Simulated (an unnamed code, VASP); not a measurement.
# MgO2: VASP beside the unnamed code

```xyz
3
Lattice="1.6850 0.9728 3.6687 -1.6850 0.9728 3.6687 0.0000 -1.9457 3.6687" Properties=species:S:1:pos:R:3 pbc="T T T"
Mg    0.0000    0.0000    0.0000
O     0.0000    0.0000    4.7192
O     0.0000    0.0000    6.2868
```

Change from the starting cell: strain +0.050 along x and y, +0.050 along z, atoms carried along.

Alike in both runs: task single point; functional PBEsol; k mesh 12 × 12 × 12; occupations gaussian, width 0.05 eV; no spin polarisation.

|  | VASP | unnamed code |
| --- | --- | --- |
| version | VASP 6.6.1 | unnamed code |
| potentials or method | VASP PAW PBE potentials, release 64 (Mg_sv, O) | scalar-relativistic, plane waves, PAW |
| plane-wave cutoff (eV) | 840 | 420 |
| valence electrons in the cell | 22 | 22 |

```csv
,VASP,unnamed code,unnamed code less VASP
gap on the k mesh at the Fermi level (eV),1.43,1.45,+0.018
least direct gap on the mesh (eV),1.43,1.45,+0.018
pressure (GPa),-17.4,-17.5,-0.11
"traceless stress, the component that is largest in VASP (GPa)",-7.10,-7.46,-0.353
rms of the force components (eV/Å),0.361,0.394,+0.0329
```

VASP's potentials were made for PBE, not for PBEsol. Atom by atom the forces differ by 0.033 eV/Å (rms over components).

How long it took:

|  | VASP | unnamed code |
| --- | --- | --- |
| wall time | not given | 5.3 s |
| run on | 1 core | 1 thread |
| processor | Intel Xeon Platinum 8259CL (Skylake/Cascade Lake) | Intel Xeon Platinum 8259CL (Skylake/Cascade Lake) |
| launch command | `mpirun -np 1 vasp_std > vasp.out` | `dft run input.yaml --threads 1 --pin off --max-ram 2560MiB --backend cpu --events-out ev --progress --plain --runs-dir out` |

Each time is that of a single run on a host shared with other jobs, which can slow it. A time includes anything else that the run computed. The unnamed code was a development build.
